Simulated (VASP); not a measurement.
# Fe (Pm-3m) in VASP: further runs

Runs on Fe. Level: PBE. Tasks: single point, relaxation of cell and atoms.

All numbers are computed with VASP 6.6.1; they aren't measurements. Logs are shortened: lines on timing, memory, paths and dates and some standing lists are left out, and cuts for length are marked.

## (1) The cell of the first run

The structure is cubic, space group Pm-3m (No. 221). Conventional cell: a = 2.368 Å, b = 2.368 Å, c = 2.368 Å, α = 90.00°, β = 90.00°, γ = 90.00°. Fe (site symmetry m-3m) has 6 Fe at 2.37 Å within 3.1 Å.

## (2) Single point, PBE, collinear spin, ferromagnetic start

INCAR reads:

```
  PREC = Accurate
  ENCUT = 520
  EDIFF = 1E-6
  ISMEAR = -1
  SIGMA = 0.03
  LREAL = F
  LASPH = T
  NELM = 150
  ALGO = Normal
  ISIF = 2
  LWAVE = F
  LCHARG = F
  ISPIN = 2
  MAGMOM = 3
  LORBIT = 11
  LMAXMIX = 4
  GGA = PE
  NBANDS = 14
```

KPOINTS reads:

```
Automatic mesh
0
Gamma
  18 18 18
```

POSCAR reads:

```
Fe
1.0
    2.3678415350      0.0000000000      0.0000000000
    0.0000000000      2.3678415350      0.0000000000
    0.0000000000      0.0000000000      2.3678415350
Fe
1
Direct
    0.0000000000      0.0000000000      0.0000000000
```

Potentials or basis: VASP PAW PBE potentials, release 64 (Fe).

Launch:

```bash
$ cat potpaw_PBE.64/Fe/POTCAR > POTCAR
$ mpirun -np 1 vasp_std > vasp.out
```

OUTCAR:

```text
PREC = Accurate
   ENCUT = 520
   EDIFF = 1E-6
   ISMEAR = -1
   LREAL = F
   LASPH = T
   NELM = 150
   ISIF = 2
   ISPIN = 2
   LORBIT = 11
   GGA = PE

 ion  position               nearest neighbor table
   1  0.000  0.000  0.000-

  LATTYP: Found a simple cubic cell.
 ALAT       =     2.3678415350

  Lattice vectors:

 A1 = (   2.3678415350,   0.0000000000,   0.0000000000)
 A2 = (   0.0000000000,   2.3678415350,   0.0000000000)
 A3 = (   0.0000000000,   0.0000000000,   2.3678415350)

Analysis of symmetry for initial positions (statically):
=====================================================================
 Subroutine PRICEL returns:
 Original cell was already a primitive cell.

 Routine SETGRP: Setting up the symmetry group for a
 simple cubic supercell.

 Subroutine GETGRP returns: Found 48 space group operations
 (whereof 48 operations were pure point group operations)
 out of a pool of 48 trial point group operations.

The static configuration has the point symmetry O_h .

Analysis of symmetry for dynamics (positions and initial velocities):
=====================================================================
 Subroutine PRICEL returns:
 Original cell was already a primitive cell.

 Routine SETGRP: Setting up the symmetry group for a
 simple cubic supercell.

 Subroutine GETGRP returns: Found 48 space group operations
 (whereof 48 operations were pure point group operations)
 out of a pool of 48 trial point group operations.

The dynamic configuration has the point symmetry O_h .

Analysis of structural, dynamic, and magnetic symmetry:
=====================================================================
 Subroutine PRICEL returns:
 Original cell was already a primitive cell.

 Routine SETGRP: Setting up the symmetry group for a
 simple cubic supercell.

 Subroutine GETGRP returns: Found 48 space group operations
 (whereof 48 operations were pure point group operations)
 out of a pool of 48 trial point group operations.

The overall configuration has the point symmetry O_h .

 Subroutine INISYM returns: Found 48 space group operations
 (whereof 48 operations are pure point group operations),
 and found     1 'primitive' translations

----------------------------------------------------------------------------------------

                                     Primitive cell

  volume of cell :      13.2757

  direct lattice vectors                    reciprocal lattice vectors
     2.367841535  0.000000000  0.000000000     0.422325559  0.000000000  0.000000000
     0.000000000  2.367841535  0.000000000     0.000000000  0.422325559  0.000000000
     0.000000000  0.000000000  2.367841535     0.000000000  0.000000000  0.422325559

  length of vectors
     2.367841535  2.367841535  2.367841535     0.422325559  0.422325559  0.422325559

  position of ions in fractional coordinates (direct lattice)
     0.000000000  0.000000000  0.000000000

  ion indices of the primitive-cell ions
   primitive index   ion index
                 1           1

----------------------------------------------------------------------------------------

 KPOINTS: Automatic mesh

Automatic generation of k-mesh.
 Grid dimensions read from file:
 generate k-points for:   18   18   18

 Generating k-lattice:

  Cartesian coordinates                     Fractional coordinates (reciprocal lattice)
     0.023462531  0.000000000  0.000000000     0.055555556  0.000000000  0.000000000
     0.000000000  0.023462531  0.000000000     0.000000000  0.055555556  0.000000000
     0.000000000  0.000000000  0.023462531     0.000000000  0.000000000  0.055555556

  Length of vectors
     0.023462531  0.023462531  0.023462531

  Shift w.r.t. Gamma in fractional coordinates (k-lattice)
     0.000000000  0.000000000  0.000000000

 Subroutine IBZKPT returns following result:
 ===========================================

 Found    220 irreducible k-points:

 Following reciprocal coordinates:
            Coordinates               Weight
  0.000000  0.000000  0.000000      1.000000
  0.055556  0.000000  0.000000      6.000000
  0.111111  0.000000  0.000000      6.000000
  0.166667  0.000000  0.000000      6.000000
  0.222222  0.000000  0.000000      6.000000
  0.277778  0.000000  0.000000      6.000000
[... 16 lines left out ...]
  0.277778  0.111111  0.000000     24.000000
  0.333333  0.111111  0.000000     24.000000
 [... further k-points ...]
   k-points           NKPTS =    220   k-points in BZ     NKDIM =    220   number of bands    NBANDS=     14
   number of dos      NEDOS =    301   number of ions     NIONS =      1
   total plane-waves  NPLWV =   5832
   dimension x,y,z NGX =    18 NGY =   18 NGZ =   18
   dimension x,y,z NGXF=    36 NGYF=   36 NGZF=   36
   ions per type =               1
   NGX,Y,Z   is equivalent  to a cutoff of  12.64, 12.64, 12.64 a.u.
   NGXF,Y,Z  is equivalent  to a cutoff of  25.28, 25.28, 25.28 a.u.
 SYSTEM =  unknown system
[... 84 lines left out ...]
  band No.  band energies     occupation
      1      -3.0489      1.00000
      2       0.7863      1.00000
      3       0.8209      1.00000
      4       4.0489      1.00000
      5       4.0489      1.00000
      6       4.0924      1.00000
      7      22.2001      0.00000
      8      23.4890      0.00000
      9      23.4890      0.00000
     10      27.2309      0.00000
     11      28.0888      0.00000
     12      32.1045      0.00000
     13      43.1567      0.00000
     14      43.8215      0.00000
[... 343 lines left out ...]
      1      -0.8442      1.00000
      2       1.2095      1.00000
      3       1.9290      1.00000
      4       3.3159      1.00000
      5       3.3711      1.00000
      6       4.0115      1.00000
      7      14.0655      0.00000
      8      22.3493      0.00000
      9      26.6815      0.00000
     10      28.5585      0.00000
     11      32.1332      0.00000
     12      34.8612      0.00000
     13      38.8182      0.00000
     14      38.8215      0.00000

 k-point    24 :       0.3333    0.1111    0.0000
  band No.  band energies     occupation
      1      -0.2056      1.00000
      2       1.2975      1.00000
      3       2.1382      1.00000
      4       3.1831      1.00000
      5       3.4139      1.00000
      6       4.0317      1.00000
      7      12.2295      0.00000
      8      23.1786      0.00000
      9      27.7984      0.00000
     10      28.6627      0.00000
     11      31.0065      0.00000
     12      34.9645      0.00000
     13      37.0652      0.00000
     14      37.7419      0.00000

 [... further k-points ...]

 spin component 2

 k-point     1 :       0.0000    0.0000    0.0000
  band No.  band energies     occupation
      1      -2.8569      1.00000
      2       2.2379      1.00000
      3       2.2383      1.00000
      4       7.1132      0.00000
      5       7.1132      0.00000
      6       7.1139      0.00000
      7      23.9786      0.00000
      8      23.9786      0.00000
      9      23.9786      0.00000
     10      27.6489      0.00000
     11      27.6490      0.00000
     12      31.4951      0.00000
     13      44.4633      0.00000
     14      44.4633      0.00000

 k-point     2 :       0.0556    0.0000    0.0000
  band No.  band energies     occupation
      1      -2.7661      1.00000
      2       2.2549      1.00000
      3       2.2867      1.00000
      4       7.0641      0.00000
      5       7.0647      0.00000
      6       7.1169      0.00000
      7      22.7837      0.00000
      8      24.1101      0.00000
      9      24.1101      0.00000
     10      27.6428      0.00000
     11      28.4940      0.00000
     12      32.0068      0.00000
     13      43.5237      0.00000
     14      44.2589      0.00000
[... 343 lines left out ...]
      1      -0.4646      1.00000
      2       2.7234      1.00000
      3       3.3227      1.00000
      4       6.0494      0.00000
      5       6.2519      0.00000
      6       7.0186      0.00000
      7      14.8244      0.00000
      8      22.9168      0.00000
      9      27.4205      0.00000
     10      28.6738      0.00000
     11      32.5136      0.00000
     12      35.3722      0.00000
     13      39.1835      0.00000
     14      39.5188      0.00000

 k-point    24 :       0.3333    0.1111    0.0000
  band No.  band energies     occupation
      1       0.2851      1.00000
      2       2.8246      1.00000
      3       3.5188      1.00000
      4       5.9311      0.00000
      5       6.0315      0.00000
      6       7.0426      0.00000
      7      13.1146      0.00000
      8      23.7061      0.00000
      9      28.5605      0.00000
     10      28.7268      0.00000
     11      31.4907      0.00000
     12      35.4183      0.00000
     13      37.7766      0.00000
     14      38.1187      0.00000

 [... further k-points ...]

------------------------ aborting loop because EDIFF is reached ----------------------------------------

  FORCE on cell =-STRESS in cart. coord.  units (eV):
  Direction    XX          YY          ZZ          XY          YZ          ZX
  --------------------------------------------------------------------------------------
  -------------------------------------------------------------------------------------
  Total       -0.0333334     -0.0333334     -0.0333334      0.0000000      0.0000000      0.0000000
  in kB       -4.0228306     -4.0228306     -4.0228306      0.0000000      0.0000000      0.0000000
  external PRESSURE =      -4.0228306 kB  Pullay stress =       0.0000000 kB

 VOLUME and BASIS-vectors are now :
 -----------------------------------------------------------------------------
  energy-cutoff  :      520.00
  volume of cell :       13.28
      direct lattice vectors                 reciprocal lattice vectors
     2.367841535  0.000000000  0.000000000     0.422325559  0.000000000  0.000000000
     0.000000000  2.367841535  0.000000000     0.000000000  0.422325559  0.000000000
     0.000000000  0.000000000  2.367841535     0.000000000  0.000000000  0.422325559

 POSITION                                       TOTAL-FORCE (eV/Angst)
 -----------------------------------------------------------------------------------
      0.00000      0.00000      0.00000         0.000000      0.000000      0.000000
 -----------------------------------------------------------------------------------
    total drift:                               -0.000000      0.000000     -0.000000

  FREE ENERGIE OF THE ION-ELECTRON SYSTEM (eV)
  ---------------------------------------------------
  free  energy   TOTEN  =        -7.4877594774 eV

  energy  without entropy=       -7.4850721090  energy(sigma->0) =       -7.48641579

 total charge

# of ion       s       p       d       tot
------------------------------------------
    1        0.496   0.411   6.270   7.178

 magnetization (x)

# of ion       s       p       d       tot
------------------------------------------
    1        0.001  -0.012   2.366   2.356
```

Run time: 47 s. Hardware: 1 thread of Intel Xeon 6975P-C, shared host; peak memory 0.17 GiB.

Results:

```yaml
Free_energy: -7.4878 eV
Pressure: -0.4 GPa
Net_moment: 2.37 μB per cell
Site_moments: Fe +2.36 μB
Valence_electrons_inside_the_program's_atomic_spheres: Fe 7.18
```

## (3) Single point, PBE, collinear spin, ferromagnetic start (volume scaled by 1.02)

INCAR reads:

```
SYSTEM = Fe
ALGO = Normal
EDIFF = 1E-6
ENCUT = 520
GGA = PE
ISIF = 2
ISMEAR = -1
ISPIN = 2
LASPH = .True.
LCHARG = .False.
LMAXMIX = 4
LORBIT = 11
LREAL = .False.
LWAVE = .False.
MAGMOM = 3
NBANDS = 14
NELM = 150
PREC = Accurate
SIGMA = 0.03
```

KPOINTS reads:

```
k-points
0
Gamma
  18 18 18
  0 0 0
```

POSCAR reads:

```
Fe
1.0
    2.3835230617      0.0000000000      0.0000000000
    0.0000000000      2.3835230617      0.0000000000
    0.0000000000      0.0000000000      2.3835230617
Fe
1
Direct
    0.0000000000      0.0000000000      0.0000000000
```

Potentials or basis: VASP PAW PBE potentials, release 64 (Fe).

Launch:

```bash
$ cat potpaw_PBE.64/Fe/POTCAR > POTCAR
$ mpirun -np 1 vasp_std > vasp.out
```

Wall time 54 s (1 thread of Intel Xeon 6975P-C, shared host); peak memory 0.17 GiB.

It converged, with:

* Free energy: -7.4851 eV
* Pressure: -2.7 GPa
* Net moment: 2.41 μB per cell
* Site moments: Fe +2.40 μB
* Valence electrons inside the program's atomic spheres: Fe 7.14

Levels at points of the mesh, in eV from the Fermi level:
Spin up:
| k point | band 3 | band 4 | band 5 | band 6 | band 7 | band 8 |
| --- | --- | --- | --- | --- | --- | --- |
| (0.00, 0.00, 0.00) | -3.85 | -0.63 | -0.63 | -0.63 | 18.44 | 18.44 |
| (0.50, 0.00, 0.00) | -1.80 | -1.80 | -1.10 | -0.52 | 4.04 | 22.58 |
| (0.50, 0.50, 0.00) | -1.57 | -1.57 | 0.72 | 4.96 | 4.96 | 10.84 |
| (0.50, 0.50, 0.50) | -3.87 | 0.78 | 0.78 | 11.51 | 11.51 | 11.51 |
Spin down:
```
           k point  band 1  band 2  band 3  band 4  band 5  band 6  band 7  band 8
(0.00, 0.00, 0.00)   -7.43   -2.33   -2.33    2.42    2.42    2.43   19.06   19.06
(0.50, 0.00, 0.00)   -2.97   -1.76   -0.97    1.02    1.02    2.55    5.51   22.47
(0.50, 0.50, 0.00)   -2.97   -1.39    1.32    1.32    2.71    5.32    5.32   11.80
(0.50, 0.50, 0.50)   -1.61   -1.61   -1.61    2.78    2.78   12.14   12.14   12.14
```

Caveat: the cell differs from its parent crystal (volume scaled by 1.02).

## (4) Single point, PBE, collinear spin, ferromagnetic start (volume scaled by 1.06)

INCAR reads:

```
ALGO = Normal ; EDIFF = 1E-6
ENCUT = 520 ; GGA = PE
ISIF = 2 ; ISMEAR = -1
ISPIN = 2 ; LASPH = True
LCHARG = True ; LELF = True
LMAXMIX = 4 ; LORBIT = 11
LREAL = False ; LVHAR = True
LWAVE = False ; MAGMOM = 3
NBANDS = 14 ; NELM = 150
PREC = Accurate ; SIGMA = 0.03
```

KPOINTS reads:

```
k-points
0
Gamma
  18 18 18
```

POSCAR reads:

```
Fe
1.0
    2.4142815905      0.0000000000      0.0000000000
    0.0000000000      2.4142815905      0.0000000000
    0.0000000000      0.0000000000      2.4142815905
Fe
1
Direct
    0.0000000000      0.0000000000      0.0000000000
```

Launch:

```bash
$ cat potpaw_PBE.64/Fe/POTCAR > POTCAR
$ mpirun -np 1 vasp_std > vasp.out
```

It took 52 s on 1 thread of Intel Xeon 6975P-C, shared host; peak memory 0.17 GiB.

Results (log left out):

```yaml
Free_energy: -7.4701 eV
Pressure: -6.2 GPa
Net_moment: 2.52 μB per cell
Site_moments: Fe +2.51 μB
Valence_electrons_inside_the_program's_atomic_spheres: Fe 7.08
```

Levels at points of the mesh, in eV from the Fermi level:
Spin up:
```tsv
k point	band 2	band 3	band 4	band 5	band 6	band 7	band 8	band 9
(0.00, 0.00, 0.00)	-3.76	-3.76	-0.72	-0.72	-0.72	17.97	17.97	17.97
(0.50, 0.00, 0.00)	-3.31	-1.82	-1.82	-1.04	-0.62	3.75	22.21	24.77
(0.50, 0.50, 0.00)	-2.90	-1.60	-1.60	0.54	4.81	4.81	10.58	11.04
(0.50, 0.50, 0.50)	-3.77	-3.77	0.61	0.61	11.09	11.09	11.09	12.53
```
Spin down:
```tsv
k point	band 1	band 2	band 3	band 4	band 5	band 6	band 7	band 8
(0.00, 0.00, 0.00)	-7.23	-2.13	-2.13	2.40	2.40	2.40	18.59	18.59
(0.50, 0.00, 0.00)	-2.84	-1.58	-0.91	1.07	1.07	2.52	5.31	22.10
(0.50, 0.50, 0.00)	-2.73	-1.25	1.36	1.36	2.68	5.18	5.18	11.54
(0.50, 0.50, 0.50)	-1.43	-1.43	-1.43	2.75	2.75	11.75	11.75	11.75
```

Caveat: the cell differs from its parent crystal (volume scaled by 1.06).

## (5) Relaxation of cell and atoms, PBE, collinear spin, ferromagnetic start

This run uses another cell than the first one, of 11.90 Å³/atom, 0.896 times its volume.

INCAR reads:

```
SYSTEM = Fe
PREC = Accurate ; ENCUT = 600
EDIFF = 1E-7 ; ISMEAR = -1
SIGMA = 0.03 ; LREAL = .FALSE.
LASPH = .TRUE. ; NELM = 150
ALGO = Normal ; ISIF = 3
LWAVE = .FALSE. ; LCHARG = .FALSE.
ISPIN = 2 ; MAGMOM = 3
LORBIT = 11 ; LMAXMIX = 4
GGA = PE ; IBRION = 2
NSW = 100 ; EDIFFG = -0.005
```

KPOINTS reads:

```
regular mesh
0
G
  18 18 18
  0 0 0
```

POSCAR reads:

```
Fe
1.0
    2.2830719560      0.0000000000      0.0000000000
    0.0000000000      2.2830719560      0.0000000000
    0.0000000000      0.0000000000      2.2830719560
Fe
1
Direct
    0.0000000000      0.0000000000      0.0000000000
```

Launch:

```bash
$ cat potpaw_PBE.64/Fe/POTCAR > POTCAR
$ mpirun -np 1 vasp_std > vasp.out
```

Wall time 5.8 min (1 thread of Intel Xeon 8259CL, shared host); peak memory 0.19 GiB.

Results (log left out):

```
Free energy                                           : -7.4870 eV
Relaxed volume                                        : 13.23 Å³/atom
Relaxed cell                                          : a = 2.365 Å, b = 2.365 Å, c = 2.365 Å, α = 90.00°, β = 90.00°, γ = 90.00°
Space group after relaxing (to 0.05 Å)                : Pm-3m (No. 221)
Energy gained by relaxing                             : 70.6 meV/atom
Ionic steps                                           : 17
Pressure after relaxing                               : 0.0 GPa
Net moment                                            : 2.36 μB per cell
Site moments                                          : Fe +2.35 μB
Valence electrons inside the program's atomic spheres : Fe 7.18
```

Step by step:
```
step  energy change (eV)  largest force (eV/Å)  pressure (GPa)  volume (Å³)
   1              0.0000                0.0000           17.91        11.90
   2             -0.0410                0.0000           -7.68        14.34
   3             -0.0705                0.0000           -0.45        13.28
   4             -0.0706                0.0000           -0.08        13.24
   5             -0.0706                0.0000            0.21        13.21
   6             -0.0706                0.0000            0.15        13.21
   7             -0.0706                0.0000            0.17        13.22
   8             -0.0706                0.0000            0.18        13.22
   9             -0.0706                0.0000            0.19        13.22
  10             -0.0706                0.0000            0.19        13.22
  11             -0.0706                0.0000            0.18        13.22
  12             -0.0706                0.0000            0.16        13.22
  13             -0.0706                0.0000            0.18        13.22
  14             -0.0706                0.0000            0.16        13.22
  15             -0.0706                0.0000            0.15        13.22
  16             -0.0706                0.0000            0.10        13.22
  17             -0.0706                0.0000            0.05        13.23
```

Final structure:
```yaml
crystal:
  lattice:
    - [2.36510, 0.00000, 0.00000]
    - [0.00000, 2.36510, 0.00000]
    - [0.00000, 0.00000, 2.36510]
  atoms:
    - { symbol: Fe, position: [0.00000, 0.00000, 0.00000] }
```

Levels at points of the mesh, in eV from the Fermi level:
Spin up:
```tsv
k point	band 2	band 3	band 4	band 5	band 6	band 7	band 8	band 9
(0.00, 0.00, 0.00)	-3.91	-3.91	-0.58	-0.58	-0.58	18.74	18.74	18.74
(0.50, 0.00, 0.00)	-3.41	-1.80	-1.80	-1.14	-0.47	4.21	22.80	25.69
(0.50, 0.50, 0.00)	-2.95	-1.55	-1.55	0.82	5.05	5.05	11.00	11.96
(0.50, 0.50, 0.50)	-3.94	-3.94	0.89	0.89	11.77	11.77	11.77	12.69
```
Spin down:
| k point | band 1 | band 2 | band 3 | band 4 | band 5 | band 6 |
| --- | --- | --- | --- | --- | --- | --- |
| (0.00, 0.00, 0.00) | -7.55 | -2.45 | -2.45 | 2.45 | 2.45 | 2.45 |
| (0.50, 0.00, 0.00) | -3.04 | -1.86 | -1.01 | 1.00 | 1.00 | 2.57 |
| (0.50, 0.50, 0.00) | -3.11 | -1.46 | 1.31 | 1.31 | 2.74 | 5.42 |
| (0.50, 0.50, 0.50) | -1.71 | -1.71 | -1.71 | 2.82 | 2.82 | 12.31 |

## (6) Overview

| task | cell | cutoff (eV) | gap on the mesh (eV) | pressure (GPa) | moment (μB) |
| --- | --- | --- | --- | --- | --- |
| single point | a = 2.368 Å, 1 atom | 520 | none | -0.4 | 2.37 |
| single point | a = 2.384 Å, 1 atom | 520 | none | -2.7 | 2.41 |
| single point | a = 2.414 Å, 1 atom | 520 | none | -6.2 | 2.52 |
| relaxation of cell and atoms | relaxed from a = 2.283 Å, 1 atom | 600 | none | 0.0 | 2.36 |

Alike in all rows: level PBE; potentials or basis VASP PAW PBE potentials, release 64 (Fe); spin collinear, ferromagnetic start; k mesh 18 × 18 × 18; smearing fermi-dirac 0.03 eV.

Absolute energies hang on the potentials; compare differences alone.
